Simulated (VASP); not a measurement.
# TiN (Fm-3m) in VASP: single point with LDA

Aim: the single point of TiN with LDA.

Everything below comes from runs of VASP 6.6.1. Logs are shortened: lines on timing, memory, paths and dates and some standing lists are left out, and cuts for length are marked.

## 1. The cell of the first run

The structure is cubic, space group Fm-3m (No. 225). Conventional cell: a = 4.172 Å, b = 4.172 Å, c = 4.172 Å, α = 90.00°, β = 90.00°, γ = 90.00°. Within 2.8 Å of Ti (site symmetry m-3m) lie 6 N at 2.09 Å. Within 2.8 Å of N (site symmetry m-3m) lie 6 Ti at 2.09 Å.

## 2. Single point, LDA

Input file INCAR:

```
SYSTEM = TiN
ALGO = Normal
EDIFF = 1E-6
ENCUT = 600
GGA_COMPAT = .FALSE.
ISIF = 2
ISMEAR = 0
LASPH = .TRUE.
LCHARG = .TRUE.
LELF = .TRUE.
LREAL = .FALSE.
LVHAR = .TRUE.
LWAVE = .FALSE.
NBANDS = 16
NELM = 120
PREC = Accurate
SIGMA = 0.1
```

Input file KPOINTS:

```
k-points
0
G
  18 18 18
  0 0 0
```

Input file POSCAR:

```
TiN
1.0
    0.0000000000      2.0858878534      2.0858878534
    2.0858878534      0.0000000000      2.0858878534
    2.0858878534      2.0858878534      0.0000000000
Ti N
1 1
Direct
    0.0000000000      0.0000000000      0.0000000000
    0.5000000000      0.5000000000      0.5000000000
```

Potentials or basis: VASP PAW LDA potentials, release 64 (Ti_sv, N).

Command:

```
$ cat potpaw_LDA.64/Ti_sv/POTCAR potpaw_LDA.64/N/POTCAR > POTCAR
$ mpirun -np 1 vasp_std > vasp.out
```

OUTCAR:

```text
SYSTEM = TiN
   EDIFF = 1E-6
   ENCUT = 600
   ISIF = 2
   ISMEAR = 0
   LASPH = .TRUE.
   LREAL = .FALSE.
   NELM = 120
   PREC = Accurate

 ion  position               nearest neighbor table
   1  0.000  0.000  0.000-   2 2.09   2 2.09   2 2.09   2 2.09   2 2.09   2 2.09
   2  0.500  0.500  0.500-   1 2.09   1 2.09   1 2.09   1 2.09   1 2.09   1 2.09

  LATTYP: Found a face centered cubic cell.
 ALAT       =     4.1717757068

  Lattice vectors:

 A1 = (   0.0000000000,   2.0858878534,   2.0858878534)
 A2 = (   2.0858878534,   0.0000000000,   2.0858878534)
 A3 = (   2.0858878534,   2.0858878534,   0.0000000000)

Analysis of symmetry for initial positions (statically):
=====================================================================
 Subroutine PRICEL returns:
 Original cell was already a primitive cell.

 Routine SETGRP: Setting up the symmetry group for a
 face centered cubic supercell.

 Subroutine GETGRP returns: Found 48 space group operations
 (whereof 48 operations were pure point group operations)
 out of a pool of 48 trial point group operations.

The static configuration has the point symmetry O_h .

Analysis of symmetry for dynamics (positions and initial velocities):
=====================================================================
 Subroutine PRICEL returns:
 Original cell was already a primitive cell.

 Routine SETGRP: Setting up the symmetry group for a
 face centered cubic supercell.

 Subroutine GETGRP returns: Found 48 space group operations
 (whereof 48 operations were pure point group operations)
 out of a pool of 48 trial point group operations.

The dynamic configuration has the point symmetry O_h .

 Subroutine INISYM returns: Found 48 space group operations
 (whereof 48 operations are pure point group operations),
 and found     1 'primitive' translations

----------------------------------------------------------------------------------------

                                     Primitive cell

  volume of cell :      18.1511

  direct lattice vectors                    reciprocal lattice vectors
     0.000000000  2.085887853  2.085887853    -0.239706080  0.239706080  0.239706080
     2.085887853  0.000000000  2.085887853     0.239706080 -0.239706080  0.239706080
     2.085887853  2.085887853  0.000000000     0.239706080  0.239706080 -0.239706080

  length of vectors
     2.949890892  2.949890892  2.949890892     0.415183109  0.415183109  0.415183109

  position of ions in fractional coordinates (direct lattice)
     0.000000000  0.000000000  0.000000000
     0.500000000  0.500000000  0.500000000

  ion indices of the primitive-cell ions
   primitive index   ion index
                 1           1
                 2           2

----------------------------------------------------------------------------------------

 KPOINTS: k-points

Automatic generation of k-mesh.
 Grid dimensions read from file:
 generate k-points for:   18   18   18

 Generating k-lattice:

  Cartesian coordinates                     Fractional coordinates (reciprocal lattice)
    -0.013317004  0.013317004  0.013317004     0.055555556  0.000000000  0.000000000
     0.013317004 -0.013317004  0.013317004     0.000000000  0.055555556  0.000000000
     0.013317004  0.013317004 -0.013317004     0.000000000  0.000000000  0.055555556

  Length of vectors
     0.023065728  0.023065728  0.023065728

  Shift w.r.t. Gamma in fractional coordinates (k-lattice)
     0.000000000  0.000000000  0.000000000

 Subroutine IBZKPT returns following result:
 ===========================================

 Found    195 irreducible k-points:

 Following reciprocal coordinates:
            Coordinates               Weight
  0.000000  0.000000  0.000000      1.000000
  0.055556  0.000000  0.000000      8.000000
  0.111111  0.000000  0.000000      8.000000
  0.166667  0.000000  0.000000      8.000000
  0.222222  0.000000  0.000000      8.000000
  0.277778  0.000000  0.000000      8.000000
[... 16 lines left out ...]
 -0.277778  0.055556  0.000000     24.000000
 -0.222222  0.055556  0.000000     24.000000
 [... further k-points ...]
   k-points           NKPTS =    195   k-points in BZ     NKDIM =    195   number of bands    NBANDS=     16
   number of dos      NEDOS =    301   number of ions     NIONS =      2
   total plane-waves  NPLWV =  13824
   dimension x,y,z NGX =    24 NGY =   24 NGZ =   24
   dimension x,y,z NGXF=    48 NGYF=   48 NGZF=   48
   ions per type =               1   1
   NGX,Y,Z   is equivalent  to a cutoff of  13.53, 13.53, 13.53 a.u.
   NGXF,Y,Z  is equivalent  to a cutoff of  27.05, 27.05, 27.05 a.u.
 SYSTEM =  TiN
   PREC   = accura    normal or accurate (medium, high low for compatibility)
   ISTART =      0    job   : 0-new  1-cont  2-samecut
   ICHARG =      2    charge: 1-file 2-atom 10-const
   ISPIN  =      1    spin polarized calculation?
   LNONCOLLINEAR =      F non collinear calculations
   LSORBIT =      F    spin-orbit coupling
   LASPH  =      T    aspherical Exc in radial PAW
   ENCUT  =  600.0 eV  44.10 Ry    6.64 a.u.   5.89  5.89  5.89*2*pi/ulx,y,z
   NELM   =    120;   NELMIN=  2; NELMDL= -5     # of ELM steps
   EDIFF  = 0.1E-05   stopping-criterion for ELM
   LREAL  =      F    real-space projection
[... 7 lines left out ...]
   TEBEG  =    0.0;   TEEND  =   0.0 temperature during run
   PSTRESS=    0.0 pullay stress
   NELECT =      17.0000    total number of electrons
   NUPDOWN=      -1.0000    fix difference up-down
   EMIN   =  10.00;   EMAX   =-10.00  energy-range for DOS
   EFERMI =   0.00;   METHOD = LEGACY
   ISMEAR =     0;   SIGMA  =   0.10  broadening in eV -4-tet -1-fermi 0-gaus
   EFERMI_NEDOS =   21; number of points for ismear=-14 and -15
   IALGO  =     38    algorithm
   IMIX   =      4    mixing-type and parameters
     AMIX     =   0.40;   BMIX     =  1.00
     AMIX_MAG =   1.60;   BMIX_MAG =  1.00
  volume/ion in A,a.u.               =       9.08        61.24
  Fermi-wavevector in a.u.,A,eV,Ry     =   1.601733  3.026837 34.906418  2.565549
  Thomas-Fermi vector in A             =   2.698665
   LORBIT       =      0    0 simple, 1 ext, 2 COOP (PROOUT), +10 PAW based schemes
   GGA     = CA    functional components
   LHFCALC =     F    Hartree Fock is set to
   AEXX    =    0.0000 exact exchange contribution
   IVDW    =     0    specifies the selected vdW correction
   LEPSILON=     F    determine dielectric tensor
   LRPA    =     F    only Hartree local field effects (RPA)
 non-spin polarized calculation
 Gauss-broadening in eV      SIGMA  =   0.10
  energy-cutoff  :      600.00
  volume of cell :       18.15
 maximum number of plane-waves:       620
   NGX = 11   NGY = 11   NGZ = 11

 number of electron      16.9999996 magnetization

 Free energy of the ion-electron system (eV)
  ---------------------------------------------------
  ext. energy  EPLUGINS =         0.00000000
  ---------------------------------------------------
  free energy    TOTEN  =       -21.67364308 eV

  energy without entropy =      -21.66979330  energy(sigma->0) =      -21.67171819

 E-fermi :  11.8595     XC(G=0): -13.6469

 val. band max:       11.8242336832   @ k =   0.5000   0.2222   0.0000
 cond. band min:      11.8667001220   @ k =   0.1111   0.0556   0.0000
 fundamental gap:      0.0424664388
 Fermi energy:        11.8594970016

 k-point     1 :       0.0000    0.0000    0.0000
  band No.  band energies     occupation
      1     -45.2075      2.00000
      2     -21.5230      2.00000
      3     -21.5230      2.00000
      4     -21.5230      2.00000
      5      -5.2663      2.00000
      6       9.8057      2.00000
[... 8 lines left out ...]
     15      25.1971      0.00000
     16      32.3462      0.00000

 k-point     2 :       0.0556    0.0000    0.0000
  band No.  band energies     occupation
      1     -45.2036      2.00000
      2     -21.5487      2.00000
      3     -21.5251      2.00000
      4     -21.5251      2.00000
      5      -5.1992      2.00000
      6       9.4173      2.00000
[... 8 lines left out ...]
     15      25.2678      0.00000
     16      32.2393      0.00000

 k-point     3 :       0.1111    0.0000    0.0000
  band No.  band energies     occupation
      1     -45.1926      2.00000
      2     -21.6221      2.00000
      3     -21.5309      2.00000
      4     -21.5309      2.00000
      5      -5.0032      2.00000
      6       8.6033      2.00000
[... 8 lines left out ...]
     15      25.4050      0.00000
     16      31.9544      0.00000

 k-point     4 :       0.1667    0.0000    0.0000
  band No.  band energies     occupation
      1     -45.1756      2.00000
      2     -21.7330      2.00000
      3     -21.5399      2.00000
      4     -21.5399      2.00000
      5      -4.6937      2.00000
      6       7.6462      2.00000
[... 8 lines left out ...]
     15      25.4374      0.00000
     16      31.3640      0.00000

 k-point     5 :       0.2222    0.0000    0.0000
  band No.  band energies     occupation
      1     -45.1547      2.00000
      2     -21.8663      2.00000
      3     -21.5508      2.00000
      4     -21.5508      2.00000
      5      -4.2949      2.00000
      6       6.6571      2.00000
[... 8 lines left out ...]
     15      25.3006      0.00000
     16      30.4911      0.00000

 k-point     6 :       0.2778    0.0000    0.0000
  band No.  band energies     occupation
      1     -45.1323      2.00000
      2     -22.0053      2.00000
      3     -21.5625      2.00000
      4     -21.5625      2.00000
      5      -3.8392      2.00000
      6       5.7050      2.00000
[... 8 lines left out ...]
     15      25.1982      0.00000
     16      29.4652      0.00000
[... 267 lines left out ...]
 k-point    21 :      -0.3889    0.0556    0.0000
  band No.  band energies     occupation
      1     -45.0876      2.00000
      2     -22.2546      2.00000
      3     -21.6081      2.00000
      4     -21.5810      2.00000
      5      -2.8352      2.00000
      6       4.0007      2.00000
[... 8 lines left out ...]
     15      25.7967      0.00000
     16      27.1763      0.00000

 k-point    22 :      -0.3333    0.0556    0.0000
  band No.  band energies     occupation
      1     -45.1029      2.00000
      2     -22.1654      2.00000
      3     -21.6031      2.00000
      4     -21.5694      2.00000
      5      -3.2158      2.00000
      6       4.6021      2.00000
[... 8 lines left out ...]
     15      25.4254      0.00000
     16      27.8137      0.00000

 k-point    23 :      -0.2778    0.0556    0.0000
  band No.  band energies     occupation
      1     -45.1227      2.00000
      2     -22.0476      2.00000
      3     -21.5941      2.00000
      4     -21.5567      2.00000
      5      -3.6625      2.00000
      6       5.3720      2.00000
[... 8 lines left out ...]
     15      25.1998      0.00000
     16      28.6269      0.00000

 k-point    24 :      -0.2222    0.0556    0.0000
  band No.  band energies     occupation
      1     -45.1447      2.00000
      2     -21.9144      2.00000
      3     -21.5819      2.00000
      4     -21.5444      2.00000
      5      -4.1142      2.00000
      6       6.2449      2.00000
[... 8 lines left out ...]
     15      25.2545      0.00000
     16      29.5013      0.00000

 [... further k-points ...]

------------------------ aborting loop because EDIFF is reached ----------------------------------------

  FORCE on cell =-STRESS in cart. coord.  units (eV):
  Direction    XX          YY          ZZ          XY          YZ          ZX
  --------------------------------------------------------------------------------------
  -------------------------------------------------------------------------------------
  Total        0.1087580      0.1087580      0.1087580      0.0000000      0.0000000      0.0000000
  in kB        9.5999515      9.5999515      9.5999515      0.0000000      0.0000000      0.0000000
  external PRESSURE =       9.5999515 kB  Pullay stress =       0.0000000 kB

 VOLUME and BASIS-vectors are now :
 -----------------------------------------------------------------------------
  energy-cutoff  :      600.00
  volume of cell :       18.15
      direct lattice vectors                 reciprocal lattice vectors
     0.000000000  2.085887853  2.085887853    -0.239706080  0.239706080  0.239706080
     2.085887853  0.000000000  2.085887853     0.239706080 -0.239706080  0.239706080
     2.085887853  2.085887853  0.000000000     0.239706080  0.239706080 -0.239706080

 POSITION                                       TOTAL-FORCE (eV/Angst)
 -----------------------------------------------------------------------------------
      0.00000      0.00000      0.00000        -0.000000     -0.000000      0.000000
      2.08589      2.08589      2.08589         0.000000      0.000000     -0.000000
 -----------------------------------------------------------------------------------
    total drift:                                0.000000     -0.000000     -0.000000

  FREE ENERGIE OF THE ION-ELECTRON SYSTEM (eV)
  ---------------------------------------------------
  free  energy   TOTEN  =       -21.6736430760 eV

  energy  without entropy=      -21.6697933015  energy(sigma->0) =      -21.67171819
```

It took 43 s on 1 thread of Intel Xeon (Emerald Rapids), shared host; peak memory 0.18 GiB.

Results:

- Free energy: -21.6736 eV
- Pressure: 1.0 GPa
- Band gap on the k mesh: zero (an odd number of electrons rules out a gap without spin polarisation)

Caveat: an odd number of electrons without spin polarisation forces a metal; a magnetic or distorted state may lie lower.

The gap in the log of VASP goes by the Fermi energy; the results here count the filled bands.